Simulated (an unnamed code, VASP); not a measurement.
**Two plane-wave programs on InGa3N4**

INCAR

```
PREC = Accurate ; ENCUT = 600
EDIFF = 1E-6 ; ISMEAR = 0
SIGMA = 0.05 ; LREAL = False
LASPH = True ; NELM = 120
ALGO = Normal ; ISIF = 2
LWAVE = False ; LCHARG = True
GGA = PS ; LELF = True
LVHAR = True ; NBANDS = 46
GGA_COMPAT = False
```

File KPOINTS:

```
regular mesh
0
Gamma
  12 12 4
```

Contents of POSCAR:

```
InGa3N4
1.0
    3.3191699347      0.0201549674     -0.0552358217
   -1.6421302536      2.8318794627      0.0320627575
   -0.1813015880      0.0168463936     10.8926279764
In Ga N
1 3 4
Direct
   -0.0437347980     -0.0739047080      1.0172575243
    0.9775135708      0.5340586118      0.2187294392
    0.9712061582      0.6189679113      0.7233228824
   -0.2011904601     -0.0266536682      0.5195946639
    0.6192091340      0.2102127542      0.0375023926
    0.4548751545      0.0698797980      0.5759584114
   -0.1591868607     -0.1658601673      0.3498067165
    0.0479747680      0.1666328015      0.7996289697
```

Input for the unnamed code:

```yaml
crystal:
  lattice:
    - [3.3191699347, 0.0201549674, -0.0552358217]
    - [-1.6421302536, 2.8318794627, 0.0320627575]
    - [-0.181301588, 0.0168463936, 10.8926279764]
  atoms:
    - { symbol: In, position: [-0.043734798, -0.073904708, 1.0172575243] }
    - { symbol: Ga, position: [0.9775135708, 0.5340586118, 0.2187294392] }
    - { symbol: Ga, position: [0.9712061582, 0.6189679113, 0.7233228824] }
    - { symbol: Ga, position: [-0.2011904601, -0.0266536682, 0.5195946639] }
    - { symbol: "N", position: [0.619209134, 0.2102127542, 0.0375023926] }
    - { symbol: "N", position: [0.4548751545, 0.069879798, 0.5759584114] }
    - { symbol: "N", position: [-0.1591868607, -0.1658601673, 0.3498067165] }
    - { symbol: "N", position: [0.047974768, 0.1666328015, 0.7996289697] }
basis:
  ecutwfc: 420
kpoints:
  mp_grid: { grid: [12, 12, 4] }
hamiltonian:
  xc: pbesol
scf:
  occupations: { method: gaussian, width: 0.05 }
output:
  forces: true
  stress: true
  eigenvalues: true
```

Change from the starting cell: all atoms moved at random, sigma 0.4 Å a component, cell strained at random, sigma 0.01.

Alike in both runs: task single point; functional PBEsol; k mesh 12 × 12 × 4; occupations gaussian, width 0.05 eV; no spin polarisation.

|  | VASP | unnamed code |
| --- | --- | --- |
| version | VASP 6.6.1 | unnamed code |
| potentials or method | VASP PAW PBE potentials, release 64 (In_d, Ga_d, N), cutoff 600 eV | scalar-relativistic, plane waves, PAW |
| valence electrons in the cell | 72 | 72 |

|  | VASP | unnamed code | unnamed code less VASP |
| --- | --- | --- | --- |
| gap on the k mesh at the Fermi level (eV) | none | none | - |
| pressure (GPa) | 21.2 | 21.6 | +0.42 |
| traceless stress, the component that is largest in VASP (GPa) | 32.05 | 32.57 | +0.520 |
| rms of the force components (eV/Å) | 5.714 | 5.788 | +0.0738 |

VASP's potentials were made for PBE, not for PBEsol. Atom by atom the forces differ by 0.086 eV/Å (rms over components). A gap of «none» marks a metal or a gap that the smearing closes. With one functional, cell and mesh, what is left measures potentials, basis and numerics.

Cost of the runs:

|  | unnamed code | VASP |
| --- | --- | --- |
| wall time | 77 s | not given |
| run on | 2 threads | 1 core |
| processor | Arm Neoverse V1 | Intel Xeon 8259CL |
| launch command | `dft run input.yaml --threads 2 --pin off --max-ram 5120MiB --backend cpu --events-out ev --progress --plain --runs-dir out` | `mpirun -np 1 vasp_std > vasp.out` |

Each run was timed once on a host shared with other jobs, which can slow it. A time includes anything else that the run computed. The unnamed code was a development build.
